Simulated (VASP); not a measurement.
Wanted: the native input for a VASP 6.6.1 run.

```yaml
Task: relaxation of cell and atoms
Functional: PBE
Potentials_or_basis: VASP PAW PBE potentials, release 64 (Ti_sv, H)
Cutoff: 600 eV
k_mesh: 6 × 6 × 2
Occupations: gaussian, width 0.1 eV
Spin: no spin polarisation
Dipole_correction: no
Further_INCAR_settings: ALGO = Normal; EDIFF = 1e-06; IBRION = 2; EDIFFG = -0.04; NSW = 90; ISIF = 3
```

The structure of TiH5 lies in POSCAR:

```
TiH5
1.0
    2.5362733900      0.0000000000      0.0000000000
   -1.2681367000      2.1964771900      0.0000000000
    0.0000000000      0.0000000000     12.6912230500
Ti H
1 5
Direct
    0.0000000000      0.0000000000      0.0000000000
    0.6666666700      0.3333333300      0.1697627500
    0.0000000000      0.0000000000      0.3333671700
    0.6666666700      0.3333333300      0.5000000000
    0.0000000000      0.0000000000      0.6666328300
    0.6666666700      0.3333333300      0.8302372500
```

The cell was generated, and may not be a known phase.

These files were run (other wordings do the same):

INCAR

```
SYSTEM = TiH5
  PREC = Accurate
  ENCUT = 600
  EDIFF = 1E-6
  ISMEAR = 0
  SIGMA = 0.1
  LREAL = .FALSE.
  LASPH = .TRUE.
  NELM = 80
  ALGO = Normal
  ISIF = 3
  LWAVE = .FALSE.
  LCHARG = .FALSE.
  GGA = PE
  IBRION = 2
  NSW = 90
  EDIFFG = -0.04
```

KPOINTS

```
regular mesh
0
G
  6 6 2
  0 0 0
```

Potentials or basis: VASP PAW PBE potentials, release 64 (Ti_sv, H).

Command:

```bash
$ cat potpaw_PBE.64/Ti_sv/POTCAR potpaw_PBE.64/H/POTCAR > POTCAR
$ mpirun -np 1 vasp_std > vasp.out
```

Results of the run:

The relaxed volume is 6.50 Å³/atom. The relaxed cell is a = 3.139 Å, b = 3.139 Å, c = 4.572 Å, α = 90.00°, β = 90.00°, γ = 120.00° and the space group after relaxing (to 0.1 Å) is P-6m2 (No. 187). The energy gained by relaxing is 1259.2 meV/atom, the ionic steps are 27 and the pressure after relaxing is -0.5 GPa. The largest force after relaxing is 0.018 eV/Å and the band gap on the k mesh is zero (an odd number of electrons rules out a gap without spin polarisation).

Caveat: the k points lie up to 0.69 Å⁻¹ apart in the final cell, too coarse for converged energies and pressures of a metal; the volume moved by over 15 % at a fixed basis, so the end points are rough; an odd number of electrons without spin polarisation forces a metal; a magnetic or distorted state may lie lower.

Run time: 4.3 min on 1 thread of Intel(R) Xeon(R) Platinum 8488C (Sapphire Rapids) (shared host), peak memory 0.23 GiB.
